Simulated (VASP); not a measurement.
Runs of VASP 6.6.1 on Li3ZrN. The structure is that of space group P6/mmm (No. 191), or close to it. The cells are those of the table. The cell was generated, and may not be a known phase.

| task | cell | k mesh | cutoff (eV) | gap on the mesh (eV) | pressure (GPa) | relaxed volume (Å³/atom) |
| --- | --- | --- | --- | --- | --- | --- |
| relaxation of cell and atoms | relaxed from a = 4.160, b = 4.160, c = 4.649 Å, angles 90.0, 90.0, 120.0°, 5 atoms | 6 × 6 × 4 | 600 | none | 0.3 | 14.23 |
| relaxation of cell and atoms | relaxed from a = 4.412, b = 4.412, c = 4.254 Å, angles 90.0, 90.0, 120.0°, 5 atoms | 12 × 12 × 10 | 600 | none | 0.1 | (a) |
| single point | a = 4.160, b = 4.160, c = 4.649 Å, angles 90.0, 90.0, 120.0°, 5 atoms | 6 × 6 × 4 | 520 | none | - | - |
| single point | a = 4.439, b = 4.439, c = 4.245 Å, angles 90.0, 90.0, 120.0°, 5 atoms | 12 × 12 × 10 | 520 | none | - | - |
| single point | a = 4.412, b = 4.412, c = 4.254 Å, angles 90.0, 90.0, 120.0°, 5 atoms | 6 × 6 × 4 | 520 | none | - | - |

Alike in all rows: level PBE; potentials or basis VASP PAW PBE potentials, release 64 (Li_sv, Zr_sv, N); no spin polarisation; smearing gaussian 0.1 eV.

Fill in the values left out.

(a) 14.40.

Caveats: some runs use coarse meshes; the cutoff is under 1.25 times the usual one of these potentials, so pressure, stress and relaxed cells hold a basis-set (Pulay) error.

A k mesh can miss the band edges, and the runs leave out spin-orbit coupling on Zr.

A gap of «none» marks levels without a gap at the run's occupations.

Wall times with 5 atoms in the input: PBE single point (3 runs), 14 to 71 s each; PBE cell relaxation (2 runs), 65 s to 40 min each. They ran on one MPI rank of Intel Xeon 6975P-C (Granite Rapids) or virtual AMD Turin. Launch command: `mpirun -np 1 vasp_std > vasp.out`. This isn't a like-for-like benchmark. The hosts were shared with other jobs.
